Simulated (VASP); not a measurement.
# Cu: relaxation of shape and atoms at fixed volume with PBE

Cu:

```xyz
2
Lattice="2.4580 0.0000 0.0000 -1.2290 2.1287 0.0000 0.0000 0.0000 4.0260" Properties=species:S:1:pos:R:3 pbc="T T T"
Cu    1.2290    0.7096    3.0195
Cu    0.0000    1.4191    1.0065
```

This isn't the form of Cu at room conditions, which is fcc.

```json
{
 "Program": "VASP 6.6.1",
 "Task": "relaxation of shape and atoms at fixed volume",
 "Functional": "PBE",
 "Potentials or basis": "VASP PAW PBE potentials, release 64 (Cu)",
 "Cutoff": "600 eV",
 "k mesh": "24 × 24 × 14",
 "Occupations": "gaussian, width 0.1 eV",
 "Spin": "no spin polarisation",
 "Dipole correction": "no",
 "Further INCAR settings": "ALGO = Fast; EDIFF = 1e-06; IBRION = 2; EDIFFG = -0.01; NSW = 50; ISIF = 4"
}
```

```json
{
 "Pressure after relaxing": "26.1 GPa",
 "Band gap on the k mesh": "zero (bands 11 and 12 overlap by 6.49 eV)"
}
```

Stress tensor (GPa, compression positive):
```
26.10  0.00  0.00
 0.00 26.10  0.00
 0.00  0.00 25.95
```

Final structure:
```yaml
crystal:
  lattice:
    - [2.45797, 0.00000, 0.00000]
    - [-1.22899, 2.12867, 0.00000]
    - [0.00000, 0.00000, 4.02601]
  atoms:
    - { symbol: Cu, position: [0.66667, 0.33333, 0.75000] }
    - { symbol: Cu, position: [0.33333, 0.66667, 0.25000] }
```

Levels at points of the mesh, in eV from the Fermi level:
| k point | band 9 | band 10 | band 11 | band 12 | band 13 | band 14 |
| --- | --- | --- | --- | --- | --- | --- |
| (0.00, 0.00, 0.00) | -2.73 | -1.86 | -1.86 | -1.37 | 4.34 | 22.66 |
| (0.50, 0.00, 0.00) | -1.69 | -1.62 | 0.01 | 1.83 | 8.31 | 8.83 |
| (0.00, 0.00, 0.50) | -2.12 | -2.12 | -2.12 | -2.12 | 13.38 | 13.38 |
| (0.50, 0.00, 0.50) | -1.67 | -1.67 | 0.39 | 0.39 | 5.52 | 5.52 |

It took 4.2 min on 1 thread of Oxide Virtual Turin-like Processor (shared host), peak memory 0.23 GiB.
